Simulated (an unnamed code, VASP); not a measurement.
**Pd: VASP beside the unnamed code**

```
Pd
1.0
     2.71472    0.00000    0.00000
    -1.35736    2.35102    0.00000
     0.00000    0.00000   19.93312
Pd
3
Direct
  0.66667 0.33333 0.20067
  0.33333 0.66667 0.31187
  0.00000 0.00000 0.42307
```

Alike in both runs: task single point; functional LDA; k mesh 12 × 12 × 1; occupations gaussian, width 0.1 eV; no spin polarisation.

|  | VASP | unnamed code |
| --- | --- | --- |
| version | VASP 6.6.1 | unnamed code |
| potentials or method | VASP PAW LDA potentials, release 64 (Pd) | scalar-relativistic, plane waves, PAW |
| plane-wave cutoff (eV) | 400 | 420 |
| valence electrons in the cell | 30 | 54 |

|  | VASP | unnamed code | unnamed code less VASP |
| --- | --- | --- | --- |
| gap on the k mesh at the Fermi level (eV) | none | none | - |
| work function, face that differs most (eV) | 5.72 | 5.72 | -0.001 |

LDA's correlation is that of Perdew and Zunger in VASP and of Perdew and Wang (1992) in the unnamed code. A gap of «none» marks a metal or a gap that the smearing closes. VASP's potentials hold 30 valence electrons a cell and the unnamed code's 54, so a difference there can come from the potentials and not from the codes.

Cost of the runs:

- unnamed code: 13 s of wall time on 1 thread of an Arm Neoverse N1, started by `dft run input.yaml --threads 1 --pin off --max-ram 3072MiB --backend cpu --events-out ev --progress --plain --runs-dir out`.

Each run was timed once on a shared host, so it is rough. A time includes anything else that the run computed. The unnamed code was a development build.
